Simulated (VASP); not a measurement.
# Ru2S3 (R-3m) in VASP: single point with PBE

Aim: the single point of Ru2S3 with PBE.

All numbers are computed with VASP 6.6.1; they aren't measurements. Logs are shortened: lines on timing, memory, paths and dates and some standing lists are left out, and cuts for length are marked.

**1. The cell of the first run**

It takes space group R-3m (No. 166, trigonal). Conventional cell: a = 5.352 Å, b = 5.352 Å, c = 9.315 Å, α = 90.00°, β = 90.00°, γ = 120.00°. Ru (site symmetry 3m) has 9 S at 2.39 to 2.97 Å and 4 Ru at 2.57 to 3.14 Å within 3.2 Å. S (site symmetry 2/m) has 6 Ru at 2.39 to 2.97 Å and 4 S at 2.68 Å within 3.2 Å.

The cell was generated, and may not be a known phase.

**2. Single point, PBE, collinear spin, ferromagnetic start**

The input, INCAR:

```
SYSTEM = Ru2S3
ALGO = Normal ; EDIFF = 1E-6
ENCUT = 500 ; GGA = PE
GGA_COMPAT = .FALSE. ; ISIF = 2
ISMEAR = 0 ; ISPIN = 2
LASPH = .TRUE. ; LCHARG = .FALSE.
LMAXMIX = 4 ; LORBIT = 11
LREAL = .FALSE. ; LWAVE = .FALSE.
MAGMOM = 1 1 0 0 0 ; NBANDS = 35
NELM = 200 ; PREC = Accurate
SIGMA = 0.15
```

The input, KPOINTS:

```
k-points
0
G
  3 3 3
  0 0 0
```

The input, POSCAR:

```
Ru2S3
1.0
    2.6760722382      1.5450310271      3.1051433227
   -2.6760722382      1.5450310271      3.1051433227
    0.0000000000     -3.0900620542      3.1051433227
Ru S
2 3
Direct
    0.8619956799      0.8619956799      0.8619956799
    0.1380043201      0.1380043201      0.1380043201
    0.5000000000      0.5000000000      0.0000000000
    0.0000000000      0.5000000000      0.5000000000
    0.5000000000      0.0000000000      0.5000000000
```

Potentials or basis: VASP PAW PBE potentials, release 64 (Ru_pv, S).

The run is started by

```bash
$ cat potpaw_PBE.64/Ru_pv/POTCAR potpaw_PBE.64/S/POTCAR > POTCAR
$ mpirun -np 1 vasp_std > vasp.out
```

OUTCAR:

```text
SYSTEM = Ru2S3
   EDIFF = 1E-6
   ENCUT = 500
   GGA = PE
   ISIF = 2
   ISMEAR = 0
   ISPIN = 2
   LASPH = .TRUE.
   LORBIT = 11
   LREAL = .FALSE.
   NELM = 200
   PREC = Accurate

 ion  position               nearest neighbor table
   1  0.862  0.862  0.862-   4 2.39   5 2.39   3 2.39   2 2.57   3 2.97   3 2.97   5 2.97   4 2.97
                             4 2.97   5 2.97   2 3.14   2 3.14   2 3.14
   2  0.138  0.138  0.138-   4 2.39   5 2.39   3 2.39   1 2.57   3 2.97   3 2.97   4 2.97   4 2.97
                             5 2.97   5 2.97   1 3.14   1 3.14   1 3.14
   3  0.500  0.500  0.000-   1 2.39   2 2.39   4 2.68   5 2.68   5 2.68   4 2.68   1 2.97   2 2.97
                             1 2.97   2 2.97
   4  0.000  0.500  0.500-   1 2.39   2 2.39   5 2.68   5 2.68   3 2.68   3 2.68   1 2.97   2 2.97
                             1 2.97   2 2.97
   5  0.500  0.000  0.500-   1 2.39   2 2.39   4 2.68   4 2.68   3 2.68   3 2.68   2 2.97   1 2.97
                             1 2.97   2 2.97

  LATTYP: Found a trigonal (rhomboedric) cell.
 ALAT       =     4.3806847128
 COS(alpha) =     0.2536514962

  Lattice vectors:

 A1 = (   2.6760722382,   1.5450310271,   3.1051433227)
 A2 = (  -2.6760722382,   1.5450310271,   3.1051433227)
 A3 = (   0.0000000000,  -3.0900620542,   3.1051433227)

Analysis of symmetry for initial positions (statically):
=====================================================================
 Subroutine PRICEL returns:
 Original cell was already a primitive cell.

 Routine SETGRP: Setting up the symmetry group for a
 trigonal (rhombohedral) supercell.

 Subroutine GETGRP returns: Found 12 space group operations
 (whereof 12 operations were pure point group operations)
 out of a pool of 12 trial point group operations.

The static configuration has the point symmetry D_3d.

Analysis of symmetry for dynamics (positions and initial velocities):
=====================================================================
 Subroutine PRICEL returns:
 Original cell was already a primitive cell.

 Routine SETGRP: Setting up the symmetry group for a
 trigonal (rhombohedral) supercell.

 Subroutine GETGRP returns: Found 12 space group operations
 (whereof 12 operations were pure point group operations)
 out of a pool of 12 trial point group operations.

The dynamic configuration has the point symmetry D_3d.

Analysis of structural, dynamic, and magnetic symmetry:
=====================================================================
 Subroutine PRICEL returns:
 Original cell was already a primitive cell.

 Routine SETGRP: Setting up the symmetry group for a
 trigonal (rhombohedral) supercell.

 Subroutine GETGRP returns: Found 12 space group operations
 (whereof 12 operations were pure point group operations)
 out of a pool of 12 trial point group operations.

The overall configuration has the point symmetry D_3d.

 Subroutine INISYM returns: Found 12 space group operations
 (whereof 12 operations are pure point group operations),
 and found     1 'primitive' translations

----------------------------------------------------------------------------------------

                                     Primitive cell

  volume of cell :      77.0314

  direct lattice vectors                    reciprocal lattice vectors
     2.676072238  1.545031027  3.105143323     0.186840995  0.107872699  0.107348775
    -2.676072238  1.545031027  3.105143323    -0.186840995  0.107872699  0.107348775
     0.000000000 -3.090062054  3.105143323     0.000000000 -0.215745398  0.107348775

  length of vectors
     4.380684713  4.380684713  4.380684713     0.240976837  0.240976837  0.240976837

  position of ions in fractional coordinates (direct lattice)
     0.861995680  0.861995680  0.861995680
     0.138004320  0.138004320  0.138004320
     0.500000000  0.500000000  0.000000000
     0.000000000  0.500000000  0.500000000
     0.500000000  0.000000000  0.500000000

  ion indices of the primitive-cell ions
   primitive index   ion index
[... 28 lines left out ...]
 ===========================================

 Found      6 irreducible k-points:

 Following reciprocal coordinates:
            Coordinates               Weight
  0.000000  0.000000  0.000000      1.000000
  0.333333 -0.000000  0.000000      6.000000
  0.333333  0.333333  0.000000      6.000000
 -0.333333  0.333333  0.000000      6.000000
  0.333333  0.333333  0.333333      2.000000
 -0.333333  0.333333  0.333333      6.000000
   k-points           NKPTS =      6   k-points in BZ     NKDIM =      6   number of bands    NBANDS=     35
   number of dos      NEDOS =    301   number of ions     NIONS =      5
   total plane-waves  NPLWV =  32768
   dimension x,y,z NGX =    32 NGY =   32 NGZ =   32
   dimension x,y,z NGXF=    64 NGYF=   64 NGZF=   64
   ions per type =               2   3
   NGX,Y,Z   is equivalent  to a cutoff of  12.14, 12.14, 12.14 a.u.
   NGXF,Y,Z  is equivalent  to a cutoff of  24.29, 24.29, 24.29 a.u.
 SYSTEM =  Ru2S3
   PREC   = accura    normal or accurate (medium, high low for compatibility)
   ISTART =      0    job   : 0-new  1-cont  2-samecut
   ICHARG =      2    charge: 1-file 2-atom 10-const
   ISPIN  =      2    spin polarized calculation?
   LNONCOLLINEAR =      F non collinear calculations
   LSORBIT =      F    spin-orbit coupling
   LASPH  =      T    aspherical Exc in radial PAW
   ENCUT  =  500.0 eV  36.75 Ry    6.06 a.u.   7.99  7.99  7.99*2*pi/ulx,y,z
   NELM   =    200;   NELMIN=  2; NELMDL= -5     # of ELM steps
   EDIFF  = 0.1E-05   stopping-criterion for ELM
   LREAL  =      F    real-space projection
   EDIFFG = 0.1E-04   stopping-criterion for IOM
   NSW    =      0    number of steps for IOM
   IBRION =     -1    ionic relax: 0-MD 1-quasi-New 2-CG
   NFREE  =      0    steps in history (QN), initial steepest desc. (CG)
   ISIF   =      2    stress and relaxation
   ISYM   =      2    0-nonsym 1-usesym 2-fastsym
   POTIM  = 0.5000    time-step for ionic-motion
   TEBEG  =    0.0;   TEEND  =   0.0 temperature during run
   PSTRESS=    0.0 pullay stress
   NELECT =      46.0000    total number of electrons
   NUPDOWN=      -1.0000    fix difference up-down
   EMIN   =  10.00;   EMAX   =-10.00  energy-range for DOS
   EFERMI =   0.00;   METHOD = LEGACY
   ISMEAR =     0;   SIGMA  =   0.15  broadening in eV -4-tet -1-fermi 0-gaus
   EFERMI_NEDOS =   21; number of points for ismear=-14 and -15
   IALGO  =     38    algorithm
   IMIX   =      4    mixing-type and parameters
     AMIX     =   0.40;   BMIX     =  1.00
     AMIX_MAG =   1.60;   BMIX_MAG =  1.00
  volume/ion in A,a.u.               =      15.41       103.97
  Fermi-wavevector in a.u.,A,eV,Ry     =   1.378600  2.605175 25.858371  1.900537
  Thomas-Fermi vector in A             =   2.503646
   LORBIT       =     11    0 simple, 1 ext, 2 COOP (PROOUT), +10 PAW based schemes
   GGA     = PE    functional components
   LHFCALC =     F    Hartree Fock is set to
   AEXX    =    0.0000 exact exchange contribution
   IVDW    =     0    specifies the selected vdW correction
   LEPSILON=     F    determine dielectric tensor
   LRPA    =     F    only Hartree local field effects (RPA)
 spin polarized calculation
 Gauss-broadening in eV      SIGMA  =   0.15
  energy-cutoff  :      500.00
  volume of cell :       77.03
 maximum number of plane-waves:      1968
   NGX = 15   NGY = 15   NGZ = 15

 number of electron      46.0000007 magnetization      -0.0100123

 number of electron      46.0000007 magnetization       0.0006052

 Free energy of the ion-electron system (eV)
  ---------------------------------------------------
  ext. energy  EPLUGINS =         0.00000000
  ---------------------------------------------------
  free energy    TOTEN  =       -26.96295770 eV

  energy without entropy =      -26.91645473  energy(sigma->0) =      -26.93970622

 E-fermi :   9.2843     XC(G=0): -11.9631

 val. band max:        9.2362482739   @ k =   0.3333   0.3333   0.0000
 cond. band min:       9.5048155251   @ k =  -0.3333   0.3333   0.0000
 fundamental gap:      0.2685672512
 Fermi energy:         9.2843049170

 spin component 1

 k-point     1 :       0.0000    0.0000    0.0000
  band No.  band energies     occupation
      1     -33.8841      1.00000
      2     -33.4882      1.00000
      3     -33.2868      1.00000
      4     -33.2868      1.00000
      5     -33.2569      1.00000
      6     -33.2569      1.00000
[... 217 lines left out ...]
     34      18.3332      0.00000
     35      19.3799      0.00000
 Fermi energy:         9.2843049170

 spin component 2

 k-point     1 :       0.0000    0.0000    0.0000
  band No.  band energies     occupation
      1     -33.8840      1.00000
      2     -33.4881      1.00000
      3     -33.2866      1.00000
      4     -33.2866      1.00000
      5     -33.2567      1.00000
      6     -33.2567      1.00000
[... 217 lines left out ...]
     34      18.3332      0.00000
     35      19.3800      0.00000

------------------------ aborting loop because EDIFF is reached ----------------------------------------

  FORCE on cell =-STRESS in cart. coord.  units (eV):
  Direction    XX          YY          ZZ          XY          YZ          ZX
  --------------------------------------------------------------------------------------
  -------------------------------------------------------------------------------------
  Total       -0.0050879     -0.0050879     -0.1555251      0.0000000     -0.0000000     -0.0000000
  in kB       -0.1058240     -0.1058240     -3.2347684      0.0000000     -0.0000000     -0.0000000
  external PRESSURE =      -1.1488054 kB  Pullay stress =       0.0000000 kB

 VOLUME and BASIS-vectors are now :
 -----------------------------------------------------------------------------
  energy-cutoff  :      500.00
  volume of cell :       77.03
      direct lattice vectors                 reciprocal lattice vectors
     2.676072238  1.545031027  3.105143323     0.186840995  0.107872699  0.107348775
    -2.676072238  1.545031027  3.105143323    -0.186840995  0.107872699  0.107348775
     0.000000000 -3.090062054  3.105143323     0.000000000 -0.215745398  0.107348775

 POSITION                                       TOTAL-FORCE (eV/Angst)
 -----------------------------------------------------------------------------------
      0.00000      0.00000      8.02986         0.000000      0.000000     -0.016359
      0.00000      0.00000      1.28557         0.000000      0.000000      0.016359
      0.00000      1.54503      3.10514         0.000000      0.000000     -0.000000
     -1.33804     -0.77252      3.10514        -0.000000      0.000000     -0.000000
      1.33804     -0.77252      3.10514        -0.000000      0.000000      0.000000
 -----------------------------------------------------------------------------------
    total drift:                               -0.000000     -0.000000      0.000000

  FREE ENERGIE OF THE ION-ELECTRON SYSTEM (eV)
  ---------------------------------------------------
  free  energy   TOTEN  =       -26.9629577047 eV

  energy  without entropy=      -26.9164547271  energy(sigma->0) =      -26.93970622

 total charge

# of ion       s       p       d       tot
------------------------------------------
    1        0.260   6.176   6.085  12.520
    2        0.260   6.176   6.085  12.520
    3        1.416   2.137   0.000   3.553
    4        1.416   2.137   0.000   3.553
    5        1.416   2.137   0.000   3.553
--------------------------------------------------
tot          4.766  18.764  12.169  35.699

 magnetization (x)

# of ion       s       p       d       tot
------------------------------------------
    1        0.000   0.000   0.000   0.000
    2        0.000   0.000   0.000   0.000
    3        0.000   0.000   0.000   0.000
    4        0.000   0.000   0.000   0.000
    5        0.000   0.000   0.000   0.000
--------------------------------------------------
tot          0.000   0.000   0.000   0.000
```

It took 27 s on 1 thread of Intel Xeon 8481C, shared host; peak memory 0.21 GiB.

Results:

```yaml
Free_energy: -26.9630 eV
Pressure: -0.1 GPa
Largest_force: 0.016 eV/Å
Band_gap_on_the_k_mesh: zero (filled and empty bands overlap)
Net_moment: 0.00 μB per cell
Valence_electrons_inside_the_program's_atomic_spheres: Ru 12.52; S 3.55
```

Forces in eV/Å, atoms in the order of the input:
```
Ru   0.000  0.000 -0.016
Ru   0.000  0.000  0.016
S    0.000  0.000  0.000
S    0.000  0.000  0.000
S    0.000  0.000  0.000
```

Levels at points of the mesh, in eV from the Fermi level:
Spin up:
```tsv
k point	band 19	band 20	band 21	band 22	band 23	band 24	band 25	band 26	band 27	band 28
(0.00, 0.00, 0.00)	-0.21	-0.21	-0.17	0.23	0.65	0.65	0.91	1.62	1.62	2.59
```
Spin down:
```csv
k point,band 19,band 20,band 21,band 22,band 23,band 24,band 25,band 26,band 27,band 28
"(0.00, 0.00, 0.00)",-0.21,-0.21,-0.17,0.23,0.65,0.65,0.91,1.62,1.62,2.59
```

Caveat: the k points lie up to 0.50 Å⁻¹ apart, too coarse for converged energies and pressures of a metal.

The gap in the log of VASP goes by the Fermi energy; the results here count the filled bands.